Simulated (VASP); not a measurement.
# HfO2 (P1) in VASP: single point with PBE

Aim: the single point of HfO2 with PBE.

All numbers are computed with VASP 6.6.1; they aren't measurements. Logs are shortened: lines on timing, memory, paths and dates and some standing lists are left out, and cuts for length are marked.

### 1 The cell of the first run

The typed cell holds 24 atoms: a = 7.154 Å, b = 7.154 Å, c = 7.154 Å, α = 60.00°, β = 60.00°, γ = 60.00°.

### 2 Single point, PBE

Contents of INCAR:

```
SYSTEM = HfO2
  PREC = Accurate
  ENCUT = 520
  EDIFF = 1E-6
  ISMEAR = -1
  SIGMA = 0.02
  LREAL = .FALSE.
  LASPH = .TRUE.
  NELM = 120
  ALGO = Normal
  ISIF = 2
  LWAVE = .FALSE.
  LCHARG = .TRUE.
  GGA = PE
  LELF = .TRUE.
  LVHAR = .TRUE.
  NBANDS = 106
  GGA_COMPAT = .FALSE.
```

Contents of KPOINTS:

```
regular mesh
0
G
  2 2 2
  0 0 0
```

Contents of POSCAR:

```
HfO2
1.0
    0.0000000000      5.0583646361      5.0583646361
    5.0583646361      0.0000000000      5.0583646361
    5.0583646361      5.0583646361      0.0000000000
Hf O
8 16
Direct
    0.0033911158      0.0009225314     -0.0018584070
   -0.0037787905     -0.0018342885      0.5053990141
    0.0052278754      0.4995524605      0.0034452835
   -0.0021230182      0.4987258099      0.5032432778
    0.4934109499      0.0031426165     -0.0010864183
    0.5100534828     -0.0041561852      0.4970635138
    0.4990247208      0.4993331208      0.0014793319
    0.4913897433      0.5006648753      0.5033165229
    0.1418994184      0.1224753541      0.1065747606
    0.3880472527      0.3794211446      0.3587023931
    0.1230039835      0.1357015655      0.6162040945
    0.3784280371      0.3916514808      0.8671836286
    0.1181837497      0.6327233662      0.1229479377
    0.3677760766      0.8715104223      0.3878272211
    0.1281651377      0.6135854616      0.6177043817
    0.3761681169      0.8707835075      0.8637336005
    0.6239758750      0.1206562879      0.1169072502
    0.8786822066      0.3655216919      0.3631092521
    0.6167694946      0.1292399910      0.6344384462
    0.8674086025      0.3730575266      0.8763476576
    0.6229368040      0.6390317291      0.1167769709
    0.8779787183      0.8947493559      0.3654314453
    0.6447060927      0.6254856515      0.6049294031
    0.8838437562      0.8751162319      0.8584383121
```

Potentials or basis: VASP PAW PBE potentials, release 64 (Hf_pv, O).

Started as:

```sh
$ cat potpaw_PBE.64/Hf_pv/POTCAR potpaw_PBE.64/O/POTCAR > POTCAR
$ mpirun -np 1 vasp_std > vasp.out
```

OUTCAR:

```text
SYSTEM = HfO2
   PREC = Accurate
   ENCUT = 520
   EDIFF = 1E-6
   ISMEAR = -1
   LREAL = .FALSE.
   LASPH = .TRUE.
   NELM = 120
   ISIF = 2
   GGA = PE

 ion  position               nearest neighbor table
   1  0.003  0.001  0.998-  22 2.15  13 2.15   9 2.16  20 2.18  16 2.18  17 2.22  11 2.23  24 2.25
                             5 3.52   6 3.55   4 3.55   2 3.56   3 3.56   7 3.57   7 3.59   3 3.59
   2  0.996  0.998  0.505-  24 2.06  22 2.12  18 2.15  14 2.17  11 2.19  19 2.22  15 2.25   9 2.33
                             6 3.52   8 3.55   1 3.56   5 3.56   3 3.57   4 3.57   4 3.58   3 3.59
   3  0.005  0.500  0.003-  18 2.10  13 2.14  12 2.18  24 2.20   9 2.21  21 2.23  15 2.26  20 2.29
                             5 3.52   7 3.52   8 3.53   4 3.55   1 3.56   2 3.57   2 3.59   1 3.59
   4  0.998  0.499  0.503-  23 2.07  15 2.10  11 2.12  20 2.18  13 2.22  10 2.28  18 2.29  22 2.31
                             6 3.52   8 3.54   3 3.55   1 3.55   7 3.57   2 3.57   2 3.58   7 3.59
   5  0.493  0.003  0.999-   9 2.05  21 2.13  19 2.13  17 2.14  16 2.25  12 2.27  14 2.27  24 2.28
                             1 3.52   3 3.52   8 3.55   6 3.56   2 3.56   7 3.58   7 3.58   2 3.59
   6  0.510  0.996  0.497-  16 2.14  22 2.15  23 2.17  14 2.20  19 2.21  17 2.22  10 2.24  11 2.26
                             2 3.52   4 3.52   1 3.55   5 3.56   8 3.57   7 3.57   7 3.58   8 3.59
   7  0.499  0.499  0.001-  10 2.09  12 2.12  20 2.15  16 2.17  17 2.21  21 2.21  13 2.22  23 2.32
                             3 3.52   4 3.57   1 3.57   8 3.57   6 3.57   5 3.58   5 3.58   6 3.58
   8  0.491  0.501  0.503-  15 2.12  12 2.13  10 2.16  14 2.17  19 2.17  23 2.23  21 2.26  18 2.26
                             3 3.53   4 3.54   2 3.55   5 3.55   7 3.57   6 3.57   7 3.59   6 3.59
   9  0.142  0.122  0.107-   5 2.05   1 2.16   3 2.21   2 2.33
  10  0.388  0.379  0.359-   7 2.09   8 2.16   6 2.24   4 2.28
  11  0.123  0.136  0.616-   4 2.12   2 2.19   1 2.23   6 2.26
  12  0.378  0.392  0.867-   7 2.12   8 2.13   3 2.18   5 2.27
  13  0.118  0.633  0.123-   3 2.14   1 2.15   4 2.22   7 2.22
  14  0.368  0.872  0.388-   8 2.17   2 2.17   6 2.20   5 2.27
[... 8 lines left out ...]
  23  0.645  0.625  0.605-   4 2.07   6 2.17   8 2.23   7 2.32
  24  0.884  0.875  0.858-   2 2.06   3 2.20   1 2.25   5 2.28

  LATTYP: Found a face centered cubic cell.
 ALAT       =    10.1167292722

  Lattice vectors:

 A1 = (   0.0000000000,   5.0583646361,   5.0583646361)
 A2 = (   5.0583646361,   0.0000000000,   5.0583646361)
 A3 = (   5.0583646361,   5.0583646361,   0.0000000000)

Analysis of symmetry for initial positions (statically):
=====================================================================
 Subroutine PRICEL returns:
 Original cell was already a primitive cell.

 Routine SETGRP: Setting up the symmetry group for a
 face centered cubic supercell.

 Subroutine GETGRP returns: Found  1 space group operations
 (whereof  1 operations were pure point group operations)
 out of a pool of 48 trial point group operations.

The static configuration has the point symmetry C_1 .

[... 153 lines left out ...]
   EFERMI =   0.00;   METHOD = LEGACY
   ISMEAR =    -1;   SIGMA  =   0.02  broadening in eV -4-tet -1-fermi 0-gaus
   EFERMI_NEDOS =   21; number of points for ismear=-14 and -15
   IALGO  =     38    algorithm
   IMIX   =      4    mixing-type and parameters
     AMIX     =   0.40;   BMIX     =  1.00
     AMIX_MAG =   1.60;   BMIX_MAG =  1.00
  volume/ion in A,a.u.               =      10.79        72.79
  Fermi-wavevector in a.u.,A,eV,Ry     =   1.439546  2.720348 28.195259  2.072293
  Thomas-Fermi vector in A             =   2.558390
   LORBIT       =      0    0 simple, 1 ext, 2 COOP (PROOUT), +10 PAW based schemes
   GGA     = PE    functional components
   LHFCALC =     F    Hartree Fock is set to
   AEXX    =    0.0000 exact exchange contribution
   IVDW    =     0    specifies the selected vdW correction
   LEPSILON=     F    determine dielectric tensor
   LRPA    =     F    only Hartree local field effects (RPA)
 non-spin polarized calculation
  energy-cutoff  :      520.00
  volume of cell :      258.86
 maximum number of plane-waves:      6982
 NGX is ok and might be reduce to    54
   NGX = 27   NGY = 27   NGZ = 27

 number of electron     175.9999996 magnetization

 Free energy of the ion-electron system (eV)
  ---------------------------------------------------
  ext. energy  EPLUGINS =         0.00000000
  ---------------------------------------------------
  free energy    TOTEN  =      -241.85906159 eV

  energy without entropy =     -241.85906159  energy(sigma->0) =     -241.85906159

 E-fermi :   4.7263     XC(G=0): -11.8728

 val. band max:        4.2388414272   @ k =   0.0000   0.0000   0.0000
 cond. band min:       8.1321424081   @ k =   0.0000   0.0000   0.0000
 fundamental gap:      3.8933009809
 Fermi energy:         4.7263039716

 k-point     1 :       0.0000    0.0000    0.0000
  band No.  band energies     occupation
      1     -25.7935      2.00000
      2     -25.7916      2.00000
      3     -25.7824      2.00000
      4     -25.7683      2.00000
      5     -25.7652      2.00000
      6     -25.7477      2.00000
[... 813 lines left out ...]
     99       9.5556      0.00000
    100       9.6072      0.00000
 [bands above 100 left out]

------------------------ aborting loop because EDIFF is reached ----------------------------------------

  FORCE on cell =-STRESS in cart. coord.  units (eV):
  Direction    XX          YY          ZZ          XY          YZ          ZX
  --------------------------------------------------------------------------------------
  -------------------------------------------------------------------------------------
  Total        6.2264819      5.0686535      5.8393506      0.2946077      0.3949381     -0.6392561
  in kB       38.5383325     31.3720420     36.1422127      1.8234517      2.4444391     -3.9566265
  external PRESSURE =      35.3508624 kB  Pullay stress =       0.0000000 kB

 VOLUME and BASIS-vectors are now :
 -----------------------------------------------------------------------------
  energy-cutoff  :      520.00
  volume of cell :      258.86
      direct lattice vectors                 reciprocal lattice vectors
     0.000000000  5.058364636  5.058364636    -0.098846176  0.098846176  0.098846176
     5.058364636  0.000000000  5.058364636     0.098846176 -0.098846176  0.098846176
     5.058364636  5.058364636  0.000000000     0.098846176  0.098846176 -0.098846176

 POSITION                                       TOTAL-FORCE (eV/Angst)
 -----------------------------------------------------------------------------------
      5.05363      5.06612      0.02182        -0.261665     -0.770643      0.173825
      7.60558      7.59574     10.08834         0.043007      0.197039      0.700223
      2.54435      0.04387      2.55336         0.092487     -0.818326     -0.324582
      5.06832      7.59321      7.57036        -0.595157      0.143607     -0.142629
      5.06877      7.54872      2.51175        -0.478448      0.839980      0.199502
      7.55167      5.09437      7.61738         0.059339     -0.729788     -0.268280
[... 16 lines left out ...]
      6.22389      6.32111      6.42509         0.158854     -0.235117      0.020263
      8.76895      8.81310      8.89746        -0.039918      0.645816      0.025799
 -----------------------------------------------------------------------------------
    total drift:                                0.000093      0.001790      0.000345

  FREE ENERGIE OF THE ION-ELECTRON SYSTEM (eV)
  ---------------------------------------------------
  free  energy   TOTEN  =      -241.8590615913 eV

  energy  without entropy=     -241.8590615913  energy(sigma->0) =     -241.85906159
```

OSZICAR:

```text
N       E                     dE             d eps       ncg     rms          rms(c)
DAV:   1     0.120912333638E+04    0.12091E+04   -0.10037E+05  1696   0.167E+03
DAV:   2    -0.197228355028E+03   -0.14064E+04   -0.13460E+04  2048   0.437E+02
DAV:   3    -0.286102229130E+03   -0.88874E+02   -0.88277E+02  1984   0.980E+01
DAV:   4    -0.287673813984E+03   -0.15716E+01   -0.15670E+01  1952   0.141E+01
DAV:   5    -0.287707578148E+03   -0.33764E-01   -0.33714E-01  1928   0.181E+00    0.141E+02
DAV:   6    -0.242483755780E+03    0.45224E+02   -0.24103E+02  1952   0.443E+01    0.121E+02
DAV:   7    -0.241975380725E+03    0.50838E+00   -0.11174E+01  1888   0.118E+01    0.761E+01
DAV:   8    -0.241939776867E+03    0.35604E-01   -0.12528E+00  1928   0.445E+00    0.172E+01
DAV:   9    -0.241860038618E+03    0.79738E-01   -0.30003E-01  1784   0.210E+00    0.534E+00
DAV:  10    -0.241858731566E+03    0.13071E-02   -0.37826E-02  2008   0.653E-01    0.334E-01
DAV:  11    -0.241858847157E+03   -0.11559E-03   -0.38210E-03  1904   0.211E-01    0.459E-01
DAV:  12    -0.241859000034E+03   -0.15288E-03   -0.20147E-04  1992   0.502E-02    0.516E-02
DAV:  13    -0.241859055706E+03   -0.55672E-04   -0.10875E-04  1976   0.316E-02    0.593E-02
DAV:  14    -0.241859059172E+03   -0.34661E-05   -0.75891E-06  1808   0.106E-02    0.227E-02
DAV:  15    -0.241859061848E+03   -0.26761E-05   -0.31230E-06  1384   0.631E-03    0.106E-02
DAV:  16    -0.241859061591E+03    0.25711E-06   -0.55774E-07  1016   0.329E-03
   1 F= -.24185906E+03 E0= -.24185906E+03  d E =-.357510E-11
```

Run time: 11 min. Hardware: 1 thread of Oxide Virtual Turin-like, shared host; peak memory 0.44 GiB.

What came out:

- Free energy: -241.8591 eV
- Pressure: 3.5 GPa
- Largest force: 1.056 eV/Å
- Band gap on the k mesh: 3.89 eV

Forces on the atoms (eV/Å):
```
Hf  -0.262 -0.771  0.174
Hf   0.043  0.197  0.700
Hf   0.092 -0.818 -0.325
Hf  -0.595  0.144 -0.143
Hf  -0.478  0.840  0.200
Hf   0.059 -0.730 -0.268
Hf  -0.098  0.290  0.597
Hf  -0.488 -0.184  0.918
O    0.248 -0.261  0.227
O   -0.225  0.297 -0.347
O    0.405  0.247  0.487
O    0.289 -0.277 -0.295
O    0.342  0.383 -0.577
O    0.116 -0.170 -0.027
O    0.199  0.006 -0.279
O   -0.267 -0.007 -0.179
O   -0.127  0.273 -0.375
O   -0.002 -0.038 -0.107
O   -0.111 -0.312 -0.338
O    0.490  0.395  0.108
O    0.155  0.169  0.169
O    0.096 -0.084 -0.366
O    0.159 -0.235  0.020
O   -0.040  0.646  0.026
```

Levels at points of the mesh, in eV from the valence-band top:
| k point | band 84 | band 85 | band 86 | band 87 | band 88 | band 89 | band 90 | band 91 | band 92 | band 93 |
| --- | --- | --- | --- | --- | --- | --- | --- | --- | --- | --- |
| (0.00, 0.00, 0.00) | -0.53 | -0.52 | -0.10 | -0.05 | 0.00 | 3.89 | 4.03 | 4.08 | 4.19 | 4.23 |
| (0.50, 0.00, 0.00) | -1.08 | -1.03 | -1.00 | -0.99 | -0.92 | 4.51 | 4.55 | 4.59 | 4.63 | 4.67 |
| (0.00, 0.50, 0.00) | -1.05 | -1.04 | -1.02 | -0.97 | -0.92 | 4.48 | 4.53 | 4.58 | 4.63 | 4.72 |
| (0.00, 0.00, 0.50) | -1.10 | -1.07 | -1.00 | -0.95 | -0.93 | 4.54 | 4.58 | 4.62 | 4.65 | 4.67 |
| (0.50, 0.50, 0.50) | -1.12 | -1.07 | -1.04 | -0.94 | -0.93 | 4.47 | 4.55 | 4.62 | 4.66 | 4.72 |
| (0.50, 0.50, 0.00) | -0.58 | -0.51 | -0.47 | -0.18 | -0.15 | 4.42 | 4.43 | 4.49 | 4.54 | 4.65 |
| (0.00, 0.50, 0.50) | -0.58 | -0.51 | -0.46 | -0.18 | -0.16 | 4.37 | 4.44 | 4.51 | 4.55 | 4.66 |
| (0.50, 0.00, 0.50) | -0.54 | -0.53 | -0.50 | -0.22 | -0.13 | 4.38 | 4.47 | 4.52 | 4.58 | 4.63 |

Caveat: the k points lie up to 0.54 Å⁻¹ apart; the atoms stand as in a frame of molecular dynamics; spin-orbit coupling is left out, which moves the levels of the heavy elements; forces of over 1 eV/Å act on the atoms, so gaps and moduli don't describe the material at rest.
